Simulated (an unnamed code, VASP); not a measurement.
GaP in VASP and in the unnamed code

```xyz
2
Lattice="0.0000 2.4280 3.4333 2.4280 0.0000 3.4333 2.4280 2.4280 0.0000" Properties=species:S:1:pos:R:3 pbc="T T T"
Ga    0.0000    0.0000    0.0000
P     3.6421    3.6421    5.1499
```

Alike in both runs: task single point; functional r2SCAN; k mesh 10 × 10 × 10; occupations gaussian, width 0.05 eV; no spin polarisation.

|  | VASP | unnamed code |
| --- | --- | --- |
| version | VASP 6.6.1 | unnamed code |
| potentials or method | VASP PAW PBE potentials, release 64 (Ga_d, P) | scalar-relativistic, plane waves, PAW |
| plane-wave cutoff (eV) | 520 | 500 |
| valence electrons in the cell | 18 | 18 |

```csv
,VASP,unnamed code,unnamed code less VASP
gap on the k mesh at the Fermi level (eV),none,none,-
pressure (GPa),-0.7,-0.7,+0.03
"traceless stress, the component that is largest in VASP (GPa)",-23.96,-23.92,+0.047
```

VASP's potentials were made for PBE, not for r2SCAN. A gap of «none» marks a metal or a gap that the smearing closes. With one functional, cell and mesh, what is left measures potentials, basis and numerics.
